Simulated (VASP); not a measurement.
# PtCSe2O in VASP: single point with PBEsol+D3(BJ)

Aim: the single point of PtCSe2O with PBEsol+D3(BJ).

Everything below comes from runs of VASP 6.6.1. Logs are shortened: lines on timing, memory, paths and dates and some standing lists are left out, and cuts for length are marked.

## (1) The cell of the first run

The cell holds a slab with vacuum, 5 atoms: a = 3.706 Å, b = 3.706 Å, c = 19.300 Å, α = 90.00°, β = 90.00°, γ = 120.00°.

## (2) Single point, PBEsol+D3(BJ)

Input file INCAR:

```
PREC     = Accurate       # precision mode
ENCUT    = 520            # plane-wave cutoff, eV
EDIFF    = 1E-6           # SCF threshold, eV
ISMEAR   = 0              # smearing method
SIGMA    = 0.05           # smearing width, eV
LREAL    = F              # projectors in reciprocal space
LASPH    = T              # aspherical terms in the spheres
NELM     = 120            # most SCF steps
ALGO     = Normal         # electronic algorithm
ISIF     = 2              # what is computed and relaxed
LWAVE    = F              # write WAVECAR
LCHARG   = T              # write CHGCAR
LDIPOL   = T            
IDIPOL   = 3            
DIPOL    = 0.5 0.5 0.376
GGA      = PS             # functional
IVDW     = 12             # dispersion correction
LELF     = T              # ELF
LVHAR    = T            
LVACPOTAV= T            
NBANDS   = 24             # bands
GGA_COMPAT= F            
NELMDL   = -8
```

Input file KPOINTS:

```
Automatic mesh
0
Gamma
  9 9 1
```

Input file POSCAR:

```
PtCSe2O
1.0
    3.7062872535      0.0000000000      0.0000000000
   -1.8531436268      3.2097389153      0.0000000000
    0.0000000000      0.0000000000     19.2999257792
Pt Se C O
1 2 1 1
Direct
    0.0000000000      0.0000000000      0.2759058740
    0.3333333333      0.6666666667      0.3445570649
    0.6666666667      0.3333333333      0.2072546830
    0.5000000000      1.3333333333      0.4956401660
    0.5000000000      1.3333333333      0.5544108121
```

Potentials or basis: VASP PAW PBE potentials, release 64 (Pt, Se, C, O).

Command:

```bash
$ cat potpaw_PBE.64/Pt/POTCAR potpaw_PBE.64/Se/POTCAR potpaw_PBE.64/C/POTCAR potpaw_PBE.64/O/POTCAR > POTCAR
$ mpirun -np 1 vasp_std > vasp.out
```

OUTCAR:

```text
PREC = Accurate
   ENCUT = 520
   EDIFF = 1E-6
   ISMEAR = 0
   LREAL = F
   LASPH = T
   NELM = 120
   ISIF = 2
   GGA = PS
   IVDW = 12
   NELMDL = -8
 IVDW          = 12

 ion  position               nearest neighbor table
   1  0.000  0.000  0.276-   2 2.52   2 2.52   2 2.52   3 2.52   3 2.52   3 2.52
   2  0.333  0.667  0.345-   1 2.52   1 2.52   1 2.52
   3  0.667  0.333  0.207-   1 2.52   1 2.52   1 2.52
   4  0.500  0.333  0.496-   5 1.13
   5  0.500  0.333  0.554-   4 1.13

  LATTYP: Found a hexagonal cell.
 ALAT       =     3.7062872535
 C/A-ratio  =     5.2073475311

  Lattice vectors:

 A1 = (   3.7062872535,   0.0000000000,   0.0000000000)
 A2 = (  -1.8531436268,   3.2097389153,   0.0000000000)
 A3 = (   0.0000000000,   0.0000000000,  19.2999257792)

Analysis of symmetry for initial positions (statically):
=====================================================================
 Subroutine PRICEL returns:
 Original cell was already a primitive cell.

 Routine SETGRP: Setting up the symmetry group for a
 hexagonal supercell.

 Subroutine GETGRP returns: Found  1 space group operations
 (whereof  1 operations were pure point group operations)
 out of a pool of 24 trial point group operations.

The static configuration has the point symmetry C_1 .

Analysis of symmetry for dynamics (positions and initial velocities):
=====================================================================
 Subroutine PRICEL returns:
 Original cell was already a primitive cell.

 Routine SETGRP: Setting up the symmetry group for a
 hexagonal supercell.

 Subroutine GETGRP returns: Found  1 space group operations
 (whereof  1 operations were pure point group operations)
 out of a pool of 24 trial point group operations.

The dynamic configuration has the point symmetry C_1 .

 Subroutine INISYM returns: Found  1 space group operations
 (whereof  1 operations are pure point group operations),
 and found     1 'primitive' translations

----------------------------------------------------------------------------------------

                                     Primitive cell

  volume of cell :     229.5961

  direct lattice vectors                    reciprocal lattice vectors
     3.706287254  0.000000000  0.000000000     0.269811791  0.155775910  0.000000000
    -1.853143627  3.209738915  0.000000000     0.000000000  0.311551820  0.000000000
     0.000000000  0.000000000 19.299925779     0.000000000  0.000000000  0.051813671

  length of vectors
     3.706287254  3.706287254 19.299925779     0.311551820  0.311551820  0.051813671

  position of ions in fractional coordinates (direct lattice)
     0.000000000  0.000000000  0.275905874
     0.333333333  0.666666667  0.344557065
     0.666666667  0.333333333  0.207254683
     0.500000000  0.333333333  0.495640166
     0.500000000  0.333333333  0.554410812

  ion indices of the primitive-cell ions
   primitive index   ion index
                 1           1
                 2           2
                 3           3
                 4           4
                 5           5

----------------------------------------------------------------------------------------

 KPOINTS: Automatic mesh

Automatic generation of k-mesh.
 Grid dimensions read from file:
 generate k-points for:    9    9    1

 Generating k-lattice:

  Cartesian coordinates                     Fractional coordinates (reciprocal lattice)
     0.029979088  0.017308434  0.000000000     0.111111111  0.000000000  0.000000000
     0.000000000  0.034616869  0.000000000     0.000000000  0.111111111  0.000000000
     0.000000000  0.000000000  0.051813671     0.000000000  0.000000000  1.000000000

  Length of vectors
     0.034616869  0.034616869  0.051813671

  Shift w.r.t. Gamma in fractional coordinates (k-lattice)
     0.000000000  0.000000000  0.000000000

 Subroutine IBZKPT returns following result:
 ===========================================

 Found     41 irreducible k-points:

 Following reciprocal coordinates:
            Coordinates               Weight
  0.000000  0.000000  0.000000      1.000000
  0.111111  0.000000  0.000000      2.000000
  0.000000  0.111111  0.000000      2.000000
 -0.111111  0.111111  0.000000      2.000000
  0.222222  0.000000  0.000000      2.000000
  0.000000  0.222222  0.000000      2.000000
[... 16 lines left out ...]
  0.333333  0.111111  0.000000      2.000000
 -0.111111  0.444444  0.000000      2.000000
 [... further k-points ...]
   k-points           NKPTS =     41   k-points in BZ     NKDIM =     41   number of bands    NBANDS=     24
   number of dos      NEDOS =    301   number of ions     NIONS =      5
   total plane-waves  NPLWV = 112896
   dimension x,y,z NGX =    28 NGY =   28 NGZ =  144
   dimension x,y,z NGXF=    56 NGYF=   56 NGZF=  288
   ions per type =               1   2   1   1
   NGX,Y,Z   is equivalent  to a cutoff of  12.56, 12.56, 12.40 a.u.
   NGXF,Y,Z  is equivalent  to a cutoff of  25.12, 25.12, 24.81 a.u.
 SYSTEM =  unknown system
   PREC   = accura    normal or accurate (medium, high low for compatibility)
   ISTART =      0    job   : 0-new  1-cont  2-samecut
   ICHARG =      2    charge: 1-file 2-atom 10-const
   ISPIN  =      1    spin polarized calculation?
   LNONCOLLINEAR =      F non collinear calculations
   LSORBIT =      F    spin-orbit coupling
   LASPH  =      T    aspherical Exc in radial PAW
   ENCUT  =  520.0 eV  38.22 Ry    6.18 a.u.   6.89  6.89 35.89*2*pi/ulx,y,z
   NELM   =    120;   NELMIN=  2; NELMDL= -8     # of ELM steps
   EDIFF  = 0.1E-05   stopping-criterion for ELM
   LREAL  =      F    real-space projection
   EDIFFG = 0.1E-04   stopping-criterion for IOM
   NSW    =      0    number of steps for IOM
   IBRION =     -1    ionic relax: 0-MD 1-quasi-New 2-CG
   NFREE  =      0    steps in history (QN), initial steepest desc. (CG)
   ISIF   =      2    stress and relaxation
   ISYM   =      2    0-nonsym 1-usesym 2-fastsym
   POTIM  = 0.5000    time-step for ionic-motion
   TEBEG  =    0.0;   TEEND  =   0.0 temperature during run
   PSTRESS=    0.0 pullay stress
   NELECT =      32.0000    total number of electrons
   NUPDOWN=      -1.0000    fix difference up-down
   EMIN   =  10.00;   EMAX   =-10.00  energy-range for DOS
   EFERMI =   0.00;   METHOD = LEGACY
   ISMEAR =     0;   SIGMA  =   0.05  broadening in eV -4-tet -1-fermi 0-gaus
   EFERMI_NEDOS =   21; number of points for ismear=-14 and -15
   IALGO  =     38    algorithm
   IMIX   =      4    mixing-type and parameters
     AMIX     =   0.40;   BMIX     =  1.00
     AMIX_MAG =   1.60;   BMIX_MAG =  1.00
  volume/ion in A,a.u.               =      45.92       309.88
  Fermi-wavevector in a.u.,A,eV,Ry     =   0.848796  1.603992  9.802382  0.720455
  Thomas-Fermi vector in A             =   1.964516
   LORBIT       =      0    0 simple, 1 ext, 2 COOP (PROOUT), +10 PAW based schemes
   GGA     = PS    functional components
   LHFCALC =     F    Hartree Fock is set to
   AEXX    =    0.0000 exact exchange contribution
   IVDW    =    12    specifies the selected vdW correction
   LEPSILON=     F    determine dielectric tensor
   LRPA    =     F    only Hartree local field effects (RPA)
 non-spin polarized calculation
 Gauss-broadening in eV      SIGMA  =   0.05
  energy-cutoff  :      520.00
  volume of cell :      229.60
 maximum number of plane-waves:      6208
   NGX = 13   NGY = 13   NGZ = 71

 dipolmoment           0.000000      0.000000      0.025382 electrons x Angstroem

 number of electron      32.0000003 magnetization

 dipolmoment           0.000000      0.000000     -0.027813 electrons x Angstroem

 Free energy of the ion-electron system (eV)
  ---------------------------------------------------
  ext. energy  EPLUGINS =         0.00000000
  ---------------------------------------------------
  free energy    TOTEN  =       -30.90005592 eV

  energy without entropy =      -30.90005592  energy(sigma->0) =      -30.90005592

 E-fermi :  -1.5193     XC(G=0):  -4.6858

 val. band max:       -1.8410908602   @ k =   0.0000   0.0000   0.0000
 cond. band min:      -0.4743865614   @ k =   0.2222   0.0000   0.0000
 fundamental gap:      1.3667042988
 Fermi energy:        -1.5192769000

 k-point     1 :       0.0000    0.0000    0.0000
  band No.  band energies     occupation
      1     -26.2251      2.00000
      2     -15.9164      2.00000
      3     -14.1439      2.00000
      4     -10.9415      2.00000
      5      -8.4649      2.00000
      6      -8.4613      2.00000
[... 16 lines left out ...]
     23       3.5566      0.00000
     24       3.9913      0.00000

 k-point     2 :       0.1111    0.0000    0.0000
  band No.  band energies     occupation
      1     -26.2203      2.00000
      2     -15.7831      2.00000
      3     -14.1485      2.00000
      4     -10.9270      2.00000
      5      -8.5462      2.00000
      6      -8.4757      2.00000
[... 16 lines left out ...]
     23       4.2342      0.00000
     24       4.3380      0.00000

 k-point     3 :       0.0000    0.1111    0.0000
  band No.  band energies     occupation
      1     -26.2203      2.00000
      2     -15.7831      2.00000
      3     -14.1484      2.00000
      4     -10.9270      2.00000
      5      -8.5446      2.00000
      6      -8.4778      2.00000
[... 16 lines left out ...]
     23       4.2428      0.00000
     24       4.3246      0.00000
[... 514 lines left out ...]
 k-point    23 :       0.3333    0.1111    0.0000
  band No.  band energies     occupation
      1     -26.1869      2.00000
      2     -14.6289      2.00000
      3     -14.2093      2.00000
      4     -10.8259      2.00000
      5      -8.9703      2.00000
      6      -8.6094      2.00000
[... 16 lines left out ...]
     23       5.1745      0.00000
     24       5.7402      0.00000

 k-point    24 :      -0.1111    0.4444    0.0000
  band No.  band energies     occupation
      1     -26.1869      2.00000
      2     -14.6285      2.00000
      3     -14.2085      2.00000
      4     -10.8261      2.00000
      5      -8.9693      2.00000
      6      -8.6117      2.00000
[... 16 lines left out ...]
     23       5.2265      0.00000
     24       5.7327      0.00000

 [... further k-points ...]

------------------------ aborting loop because EDIFF is reached ----------------------------------------

 Edisp (eV)   -0.87876

 E8    (eV) :    -0.5683

  FORCE on cell =-STRESS in cart. coord.  units (eV):
  Direction    XX          YY          ZZ          XY          YZ          ZX
  --------------------------------------------------------------------------------------
  -------------------------------------------------------------------------------------
  Total      -1.61662    -1.61933    -0.13572    -0.11086    -0.10435     0.11488
  in kB     -11.28116   -11.30005    -0.94706    -0.77360    -0.72821     0.80168
  external pressure =       -7.84 kB  Pullay stress =        0.00 kB

 VOLUME and BASIS-vectors are now :
 -----------------------------------------------------------------------------
  energy-cutoff  :      520.00
  volume of cell :      229.60
      direct lattice vectors                 reciprocal lattice vectors
     3.706287254  0.000000000  0.000000000     0.269811791  0.155775910  0.000000000
    -1.853143627  3.209738915  0.000000000     0.000000000  0.311551820  0.000000000
     0.000000000  0.000000000 19.299925779     0.000000000  0.000000000  0.051813671

 POSITION                                       TOTAL-FORCE (eV/Angst)
 -----------------------------------------------------------------------------------
      0.00000      0.00000      5.32496         0.044559     -0.006033      0.095546
     -0.00000      2.13983      6.64993        -0.063942      0.037590     -0.498437
      1.85314      1.06991      4.00000        -0.028035      0.008943      0.402671
      1.23543      1.06991      9.56582         0.081281     -0.066006     -0.997392
      1.23543      1.06991     10.70009        -0.033863      0.025506      0.997611
 -----------------------------------------------------------------------------------
    total drift:                                0.000143     -0.000223     -0.001418

  FREE ENERGIE OF THE ION-ELECTRON SYSTEM (eV)
  ---------------------------------------------------
  free  energy   TOTEN  =       -31.7788176687 eV

  energy  without entropy=      -31.7788176687  energy(sigma->0) =      -31.77881767

 vacuum level on the upper side and lower side of the slab         3.441         3.865
```

It took 6.1 min on 1 thread of AMD EPYC 9R14 (Zen 4), shared host; peak memory 0.46 GiB.

What came out:

| Item | Value |
| --- | --- |
| Free energy | -31.7788 eV |
| Largest force | 1.003 eV/Å |
| Band gap on the k mesh | 1.37 eV, indirect (least direct gap 1.51 eV) |
| Dispersion energy per atom | -0.176 eV |

Forces on the atoms (eV/Å):
```
Pt   0.045 -0.006  0.096
Se  -0.064  0.038 -0.498
Se  -0.028  0.009  0.403
C    0.081 -0.066 -0.997
O   -0.034  0.026  0.998
```

Levels at points of the mesh, in eV from the valence-band top:
```tsv
k point	band 13	band 14	band 15	band 16	band 17	band 18	band 19	band 20
(0.00, 0.00, 0.00)	-1.27	-0.49	0.00	0.00	2.93	2.95	3.65	3.68
```

Caveat: the PAW data sets were made with another functional, which shifts forces and pressure a little; spin-orbit coupling is left out, which moves the levels of the heavy elements.
